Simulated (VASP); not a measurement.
# PrCuAs2 (I4mm) in VASP: relaxation of cell and atoms with PBE

Aim: the relaxation of cell and atoms of PrCuAs2 with PBE.

All numbers are computed with VASP 6.6.1; they aren't measurements. Logs are shortened: lines on timing, memory, paths and dates and some standing lists are left out, and cuts for length are marked.

## Step 1: The cell of the first run

Symmetry: I4mm, No. 107, tetragonal system. The conventional cell has a = 4.285 Å, b = 4.285 Å, c = 9.391 Å, α = 90.00°, β = 90.00°, γ = 90.00°. Within 4.3 Å of Pr (site symmetry 4mm) lie 8 As at 3.16 to 3.19 Å and 5 Cu at 3.23 to 3.57 Å and 4 Pr at 4.29 Å. Within 3.3 Å of Cu (site symmetry 4mm) lie 4 As at 2.48 Å and 4 Pr at 3.23 Å. As (site symmetry 2mm) has 2 Cu at 2.48 Å and 4 As at 3.03 Å and 4 Pr at 3.16 to 3.19 Å within 3.3 Å.

The cell was generated, and may not be a known phase.

## Step 2: Relaxation of cell and atoms, PBE

File INCAR:

```
ALGO = Normal
EDIFF = 1E-7
EDIFFG = -0.01
ENCUT = 600
GGA = PE
GGA_COMPAT = F
IBRION = 2
ISIF = 3
ISMEAR = 0
LASPH = T
LCHARG = F
LMAXMIX = 6
LREAL = F
LWAVE = F
NELM = 200
NELMIN = 4
NSW = 100
PREC = Accurate
SIGMA = 0.1
```

File KPOINTS:

```
k-points
0
Gamma
  16 16 16
```

File POSCAR:

```
PrCuAs2
1.0
   -2.1425724999      2.1425724999      4.6956208740
    2.1425724999     -2.1425724999      4.6956208740
    2.1425724999      2.1425724999     -4.6956208740
Pr Cu As
1 1 2
Direct
    0.3137568961      0.3137568961      0.0000000000
    0.9331443013      0.9331443013      0.0000000000
    0.0659979414      0.5659979414      0.5000000000
    0.5659979414      0.0659979414      0.5000000000
```

Potentials or basis: VASP PAW PBE potentials, release 64 (Pr_3, Cu, As), 4f in core.

Command:

```
$ cat potpaw_PBE.64/Pr_3/POTCAR potpaw_PBE.64/Cu/POTCAR potpaw_PBE.64/As/POTCAR > POTCAR
$ mpirun -np 1 vasp_std > vasp.out
```

OUTCAR:

```text
EDIFF = 1E-7
   EDIFFG = -0.01
   ENCUT = 600
   GGA = PE
   IBRION = 2
   ISIF = 3
   ISMEAR = 0
   LASPH = T
   LREAL = F
   NELM = 200
   NELMIN = 4
   NSW = 100
   PREC = Accurate

 ion  position               nearest neighbor table
   1  0.314  0.314  0.000-   3 3.16   4 3.16   3 3.16   4 3.16   3 3.19   4 3.19   3 3.19   4 3.19
                             2 3.23   2 3.23   2 3.23   2 3.23
   2  0.933  0.933  0.000-   4 2.48   3 2.48   3 2.48   4 2.48   1 3.23   1 3.23   1 3.23   1 3.23

   3  0.066  0.566  0.500-   2 2.48   2 2.48   1 3.16   1 3.16   1 3.19   1 3.19
   4  0.566  0.066  0.500-   2 2.48   2 2.48   1 3.16   1 3.16   1 3.19   1 3.19

  LATTYP: Found a body centered tetragonal cell.
 ALAT       =     4.2851449998
 C/A-ratio  =     2.1915808563

  Lattice vectors:

 A1 = (  -2.1425724999,   2.1425724999,   4.6956208740)
 A2 = (   2.1425724999,  -2.1425724999,   4.6956208740)
 A3 = (   2.1425724999,   2.1425724999,  -4.6956208740)

Analysis of symmetry for initial positions (statically):
=====================================================================
 Subroutine PRICEL returns:
 Original cell was already a primitive cell.

 Routine SETGRP: Setting up the symmetry group for a
 body centered tetragonal supercell.

 Subroutine GETGRP returns: Found  8 space group operations
 (whereof  8 operations were pure point group operations)
 out of a pool of 16 trial point group operations.

The static configuration has the point symmetry C_4v.

Analysis of symmetry for dynamics (positions and initial velocities):
=====================================================================
 Subroutine PRICEL returns:
 Original cell was already a primitive cell.

 Routine SETGRP: Setting up the symmetry group for a
 body centered tetragonal supercell.

 Subroutine GETGRP returns: Found  8 space group operations
 (whereof  8 operations were pure point group operations)
 out of a pool of 16 trial point group operations.

The dynamic configuration has the point symmetry C_4v.

 Subroutine INISYM returns: Found  8 space group operations
 (whereof  8 operations are pure point group operations),
 and found     1 'primitive' translations

----------------------------------------------------------------------------------------

                                     Primitive cell

  volume of cell :      86.2232

  direct lattice vectors                    reciprocal lattice vectors
    -2.142572500  2.142572500  4.695620874     0.000000000  0.233364332  0.106482191
     2.142572500 -2.142572500  4.695620874     0.233364332  0.000000000  0.106482191
     2.142572500  2.142572500 -4.695620874     0.233364332  0.233364332  0.000000000

  length of vectors
     5.588388786  5.588388786  5.588388786     0.256509977  0.256509977  0.330027003

  position of ions in fractional coordinates (direct lattice)
     0.313756896  0.313756896  0.000000000
     0.933144301  0.933144301  0.000000000
     0.065997941  0.565997941  0.500000000
     0.565997941  0.065997941  0.500000000

  ion indices of the primitive-cell ions
   primitive index   ion index
                 1           1
                 2           2
                 3           3
                 4           4

----------------------------------------------------------------------------------------

 KPOINTS: k-points

Automatic generation of k-mesh.
 Grid dimensions read from file:
 generate k-points for:   16   16   16

 Generating k-lattice:

  Cartesian coordinates                     Fractional coordinates (reciprocal lattice)
     0.000000000  0.014585271  0.006655137     0.062500000  0.000000000  0.000000000
     0.014585271  0.000000000  0.006655137     0.000000000  0.062500000  0.000000000
     0.014585271  0.014585271  0.000000000     0.000000000  0.000000000  0.062500000

  Length of vectors
     0.016031874  0.016031874  0.020626688

  Shift w.r.t. Gamma in fractional coordinates (k-lattice)
     0.000000000  0.000000000  0.000000000

 Subroutine IBZKPT returns following result:
 ===========================================

 Found    349 irreducible k-points:

 Following reciprocal coordinates:
            Coordinates               Weight
  0.000000  0.000000  0.000000      1.000000
  0.062500  0.000000  0.000000      8.000000
  0.125000  0.000000  0.000000      8.000000
  0.187500 -0.000000  0.000000      8.000000
  0.250000  0.000000  0.000000      8.000000
  0.312500 -0.000000  0.000000      8.000000
[... 16 lines left out ...]
 -0.125000  0.062500  0.000000     16.000000
 -0.062500  0.062500  0.000000      4.000000
 [... further k-points ...]
   k-points           NKPTS =    349   k-points in BZ     NKDIM =    349   number of bands    NBANDS=     20
   number of dos      NEDOS =    301   number of ions     NIONS =      4
   total plane-waves  NPLWV = 110592
   dimension x,y,z NGX =    48 NGY =   48 NGZ =   48
   dimension x,y,z NGXF=    96 NGYF=   96 NGZF=   96
   ions per type =               1   1   2
   NGX,Y,Z   is equivalent  to a cutoff of  14.28, 14.28, 14.28 a.u.
   NGXF,Y,Z  is equivalent  to a cutoff of  28.56, 28.56, 28.56 a.u.
 SYSTEM =  unknown system
   PREC   = accura    normal or accurate (medium, high low for compatibility)
   ISTART =      0    job   : 0-new  1-cont  2-samecut
   ICHARG =      2    charge: 1-file 2-atom 10-const
   ISPIN  =      1    spin polarized calculation?
   LNONCOLLINEAR =      F non collinear calculations
   LSORBIT =      F    spin-orbit coupling
   LASPH  =      T    aspherical Exc in radial PAW
   ENCUT  =  600.0 eV  44.10 Ry    6.64 a.u.  11.16 11.16 11.16*2*pi/ulx,y,z
   NELM   =    200;   NELMIN=  4; NELMDL= -5     # of ELM steps
   EDIFF  = 0.1E-06   stopping-criterion for ELM
   LREAL  =      F    real-space projection
   EDIFFG = -.1E-01   stopping-criterion for IOM
   NSW    =    100    number of steps for IOM
   IBRION =      2    ionic relax: 0-MD 1-quasi-New 2-CG
   NFREE  =      1    steps in history (QN), initial steepest desc. (CG)
   ISIF   =      3    stress and relaxation
   ISYM   =      2    0-nonsym 1-usesym 2-fastsym
   POTIM  = 0.5000    time-step for ionic-motion
   TEBEG  =    0.0;   TEEND  =   0.0 temperature during run
   PSTRESS=    0.0 pullay stress
   NELECT =      32.0000    total number of electrons
   NUPDOWN=      -1.0000    fix difference up-down
   EMIN   =  10.00;   EMAX   =-10.00  energy-range for DOS
   EFERMI =   0.00;   METHOD = LEGACY
   ISMEAR =     0;   SIGMA  =   0.10  broadening in eV -4-tet -1-fermi 0-gaus
   EFERMI_NEDOS =   21; number of points for ismear=-14 and -15
   IALGO  =     38    algorithm
   IMIX   =      4    mixing-type and parameters
     AMIX     =   0.40;   BMIX     =  1.00
     AMIX_MAG =   1.60;   BMIX_MAG =  1.00
  volume/ion in A,a.u.               =      21.56       145.47
  Fermi-wavevector in a.u.,A,eV,Ry     =   1.176477  2.223219 18.831801  1.384098
  Thomas-Fermi vector in A             =   2.312840
   LORBIT       =      0    0 simple, 1 ext, 2 COOP (PROOUT), +10 PAW based schemes
   GGA     = PE    functional components
   LHFCALC =     F    Hartree Fock is set to
   AEXX    =    0.0000 exact exchange contribution
   IVDW    =     0    specifies the selected vdW correction
   LEPSILON=     F    determine dielectric tensor
   LRPA    =     F    only Hartree local field effects (RPA)
 conjugate gradient relaxation of ions
 non-spin polarized calculation
 Gauss-broadening in eV      SIGMA  =   0.10
  energy-cutoff  :      600.00
  volume of cell :       86.22
 maximum number of plane-waves:      2907
 NGX is ok and might be reduce to    48

--------------------------------------- Ionic step        1  -------------------------------------------

 number of electron      31.9999998 magnetization

 Free energy of the ion-electron system (eV)
  ---------------------------------------------------
  ext. energy  EPLUGINS =         0.00000000
  ---------------------------------------------------
  free energy    TOTEN  =       -19.69124517 eV

  energy without entropy =      -19.68085489  energy(sigma->0) =      -19.68605003

------------------------ aborting loop because EDIFF is reached ----------------------------------------

  FORCE on cell =-STRESS in cart. coord.  units (eV):
  Direction    XX          YY          ZZ          XY          YZ          ZX
  --------------------------------------------------------------------------------------
  -------------------------------------------------------------------------------------
  Total        0.3271240      0.3271240      0.3131699      0.0000000     -0.0000000      0.0000000
  in kB        6.0785347      6.0785347      5.8192430      0.0000000     -0.0000000      0.0000000
  external PRESSURE =       5.9921041 kB  Pullay stress =       0.0000000 kB

 VOLUME and BASIS-vectors are now :
 -----------------------------------------------------------------------------
  energy-cutoff  :      600.00
  volume of cell :       86.22
      direct lattice vectors                 reciprocal lattice vectors
    -2.142572500  2.142572500  4.695620874     0.000000000  0.233364332  0.106482191
     2.142572500 -2.142572500  4.695620874     0.233364332  0.000000000  0.106482191
     2.142572500  2.142572500 -4.695620874     0.233364332  0.233364332  0.000000000
[... 267 lines left out ...]
 POSITION                                       TOTAL-FORCE (eV/Angst)
 -----------------------------------------------------------------------------------
      0.00000      0.00000      2.94384         0.000000      0.000000      0.017272
      0.00000      0.00000      8.78341        -0.000000     -0.000000      0.002107
      2.15040      0.00000      0.61940        -0.000000      0.000000     -0.009689
      0.00000      2.15040      0.61940         0.000000     -0.000000     -0.009689
 -----------------------------------------------------------------------------------
    total drift:                               -0.000000     -0.000000      0.000089

  FREE ENERGIE OF THE ION-ELECTRON SYSTEM (eV)
  ---------------------------------------------------
  free  energy   TOTEN  =       -19.6926606932 eV

  energy  without entropy=      -19.6822108511  energy(sigma->0) =      -19.68743577

--------------------------------------- Ionic step        9  -------------------------------------------

 number of electron      31.9999997 magnetization

 Free energy of the ion-electron system (eV)
  ---------------------------------------------------
  ext. energy  EPLUGINS =         0.00000000
  ---------------------------------------------------
  free energy    TOTEN  =       -19.69269622 eV

  energy without entropy =      -19.68223778  energy(sigma->0) =      -19.68746700

 E-fermi :   5.0670     XC(G=0): -10.3985

 val. band max:        5.0651723145   @ k =   0.5000   0.5000   0.2500
 cond. band min:       5.0716871118   @ k =   0.3750   0.1875   0.0625
 fundamental gap:      0.0065147972
 Fermi energy:         5.0670271928

 k-point     1 :       0.0000    0.0000    0.0000
  band No.  band energies     occupation
      1     -31.2868      2.00000
      2     -13.3615      2.00000
      3     -13.1917      2.00000
      4     -13.1917      2.00000
      5      -7.7343      2.00000
      6      -3.6600      2.00000
[... 12 lines left out ...]
     19       7.8839      0.00000
     20       8.1399      0.00000
[... 507 lines left out ...]
 k-point    24 :      -0.0625    0.0625    0.0000
  band No.  band energies     occupation
      1     -31.2862      2.00000
      2     -13.3602      2.00000
      3     -13.2010      2.00000
      4     -13.1978      2.00000
      5      -7.6738      2.00000
      6      -3.7988      2.00000
[... 12 lines left out ...]
     19       7.8848      0.00000
     20       8.2827      0.00000

 [... further k-points ...]

------------------------ aborting loop because EDIFF is reached ----------------------------------------

  FORCE on cell =-STRESS in cart. coord.  units (eV):
  Direction    XX          YY          ZZ          XY          YZ          ZX
  --------------------------------------------------------------------------------------
  -------------------------------------------------------------------------------------
  Total        0.0142171      0.0142171     -0.0037776      0.0000000      0.0000000      0.0000000
  in kB        0.2618340      0.2618340     -0.0695707      0.0000000      0.0000000      0.0000000
  external PRESSURE =       0.1513658 kB  Pullay stress =       0.0000000 kB

 VOLUME and BASIS-vectors are now :
 -----------------------------------------------------------------------------
  energy-cutoff  :      600.00
  volume of cell :       87.00
      direct lattice vectors                 reciprocal lattice vectors
    -2.151146436  2.151146436  4.699972230     0.000000000  0.232434200  0.106383607
     2.151146436 -2.151146436  4.699972230     0.232434200  0.000000000  0.106383607
     2.151146436  2.151146436 -4.699972230     0.232434200  0.232434200  0.000000000

 POSITION                                       TOTAL-FORCE (eV/Angst)
 -----------------------------------------------------------------------------------
      0.00000      0.00000      2.94385         0.000000      0.000000      0.004413
      0.00000      0.00000      8.78174        -0.000000     -0.000000     -0.001913
      2.15115      0.00000      0.61799        -0.000000      0.000000     -0.001250
      0.00000      2.15115      0.61799         0.000000     -0.000000     -0.001250
 -----------------------------------------------------------------------------------
    total drift:                               -0.000000     -0.000000      0.000200

  FREE ENERGIE OF THE ION-ELECTRON SYSTEM (eV)
  ---------------------------------------------------
  free  energy   TOTEN  =       -19.6926962197 eV

  energy  without entropy=      -19.6822377825  energy(sigma->0) =      -19.68746700

 reached required accuracy - stopping structural energy minimisation
```

It took 77 min on 1 thread of Intel Xeon Platinum 8559C (Emerald Rapids), shared host; peak memory 1 GiB.

What came out:

```yaml
Free_energy: -19.6927 eV
Relaxed_volume: 21.75 Å³/atom
Relaxed_cell: a = 5.599 Å, b = 5.599 Å, c = 5.599 Å, α = 134.81°, β = 134.81°, γ = 65.83°
Space_group_after_relaxing_to_0.1_Å: I4mm (No. 107)
Energy_gained_by_relaxing: 0.4 meV/atom
Ionic_steps: 9
Pressure_after_relaxing: 0.0 GPa
Largest_force_after_relaxing: 0.004 eV/Å
Band_gap_on_the_k_mesh: zero (bands 16 and 17 overlap by 1.58 eV)
```

Forces on the atoms (eV/Å):
```
Pr   0.000  0.000  0.004
Cu   0.000  0.000 -0.002
As   0.000  0.000 -0.001
As   0.000  0.000 -0.001
```

Step by step:
| step | energy change (eV) | largest force (eV/Å) | pressure (GPa) | volume (Å³) |
| --- | --- | --- | --- | --- |
| 1 | 0.0000 | 0.0421 | 0.60 | 86.22 |
| 2 | -0.0008 | 0.0502 | -0.32 | 87.23 |
| 3 | -0.0012 | 0.0287 | 0.01 | 86.86 |
| 4 | -0.0012 | 0.0294 | 0.00 | 86.87 |
| 5 | -0.0013 | 0.0257 | 0.00 | 86.88 |
| 6 | -0.0014 | 0.0134 | 0.01 | 86.92 |
| 7 | -0.0014 | 0.0315 | 0.01 | 87.01 |
| 8 | -0.0014 | 0.0173 | 0.01 | 86.96 |
| 9 | -0.0015 | 0.0044 | 0.02 | 87.00 |

Final structure:
```yaml
crystal:
  lattice:
    - [-2.15115, 2.15115, 4.69997]
    - [2.15115, -2.15115, 4.69997]
    - [2.15115, 2.15115, -4.69997]
  atoms:
    - { symbol: Pr, position: [0.31318, 0.31318, 0.00000] }
    - { symbol: Cu, position: [0.93423, 0.93423, 0.00000] }
    - { symbol: As, position: [0.06574, 0.56574, 0.50000] }
    - { symbol: As, position: [0.56574, 0.06574, 0.50000] }
```

Caveat: spin-orbit coupling is left out, which moves the levels of the heavy elements; the 4f electrons are frozen in the core, so they carry no moment and show no levels. Spin polarisation is off, so any magnetic state and its effect on volume and gap are missing.
